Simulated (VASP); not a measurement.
Zr8Si8Te8H: single point with PBEsol

System: Zr8Si8Te8H, a slab with vacuum.

```
CELL_PARAMETERS angstrom
7.38000 0.00000 0.00000
0.00000 7.38000 0.00000
0.00000 0.00000 19.36120
ATOMIC_POSITIONS crystal
Zr 0.99762 0.24767 0.15693
Zr 0.25434 0.97182 0.37405
Zr 0.99974 0.75378 0.15869
Zr 0.24530 0.55118 0.36821
Zr 0.50295 0.24888 0.15971
Zr 0.78797 0.01032 0.38270
Zr 0.50115 0.75255 0.15740
Zr 0.80059 0.51460 0.37291
Si 0.00000 0.00000 0.05165
Si 0.25000 0.25000 0.05165
Si 0.00000 0.50000 0.05165
Si 0.25000 0.75000 0.05165
Si 0.50000 0.00000 0.05165
Si 0.75000 0.25000 0.05165
Si 0.50000 0.50000 0.05165
Si 0.75000 0.75000 0.05165
Te 0.05112 0.26498 0.43439
Te 0.24761 0.99833 0.22745
Te 0.01375 0.75950 0.46125
Te 0.24564 0.50295 0.22304
Te 0.50535 0.26323 0.34445
Te 0.75456 0.99662 0.23080
Te 0.53010 0.75007 0.43336
Te 0.75608 0.50549 0.22527
H 0.69543 0.12340 0.46169
```

```
Program             : VASP 6.6.1
Task                : single point
Functional          : PBEsol
Potentials or basis : VASP PAW PBE potentials, release 64 (Zr_sv, Si, Te, H)
Cutoff              : 400 eV
k mesh              : 2 × 2 × 1
Occupations         : fermi-dirac, width 0.15 eV
Spin                : no spin polarisation
```

```
Largest force          : 0.268 eV/Å
Band gap on the k mesh : zero (an odd number of electrons rules out a gap without spin polarisation)
```

Forces on the atoms (eV/Å):
```
Zr   0.004 -0.003  0.032
Zr   0.031  0.156 -0.082
Zr  -0.009  0.014 -0.026
Zr  -0.075 -0.119 -0.069
Zr   0.035 -0.023 -0.033
Zr   0.032  0.170  0.205
Zr  -0.014 -0.001  0.032
Zr   0.020 -0.024 -0.125
Si   0.014  0.004 -0.077
Si   0.144  0.003  0.049
Si   0.001  0.041 -0.081
Si   0.013  0.009 -0.062
Si  -0.019  0.109  0.060
Si  -0.096  0.014  0.037
Si  -0.007 -0.095  0.050
Si   0.018 -0.004 -0.057
Te  -0.160 -0.037 -0.034
Te  -0.028 -0.074 -0.036
Te  -0.024 -0.017  0.058
Te   0.007  0.043  0.004
Te   0.111  0.103  0.090
Te  -0.030  0.019 -0.078
Te   0.047 -0.067  0.092
Te   0.016 -0.002  0.140
H   -0.030 -0.217 -0.089
```

Levels at points of the mesh, in eV from the Fermi level:
| k point | band 85 | band 86 | band 87 | band 88 | band 89 | band 90 | band 91 | band 92 | band 93 | band 94 |
| --- | --- | --- | --- | --- | --- | --- | --- | --- | --- | --- |
| (0.00, 0.00, 0.00) | -0.38 | -0.16 | -0.16 | -0.06 | 0.29 | 0.30 | 0.36 | 0.41 | 0.50 | 0.57 |
| (0.50, 0.00, 0.00) | -0.54 | -0.52 | -0.51 | -0.26 | -0.23 | -0.20 | 0.05 | 0.51 | 0.62 | 0.69 |
| (0.00, 0.50, 0.00) | -0.58 | -0.52 | -0.50 | -0.44 | -0.31 | -0.21 | 0.23 | 0.46 | 0.60 | 0.69 |
| (0.50, 0.50, 0.00) | -0.11 | -0.06 | -0.03 | -0.01 | 0.05 | 0.19 | 0.30 | 0.33 | 0.38 | 0.47 |

Run time: 29 min on 1 thread of Intel Xeon 8259CL, on a shared host, peak memory 0.78 GiB.

Caveat: the k points lie up to 0.43 Å⁻¹ apart, too coarse for converged energies and pressures of a metal; the PAW data sets were made with another functional, which shifts forces and pressure a little; spin-orbit coupling is left out, which moves the levels of the heavy elements.
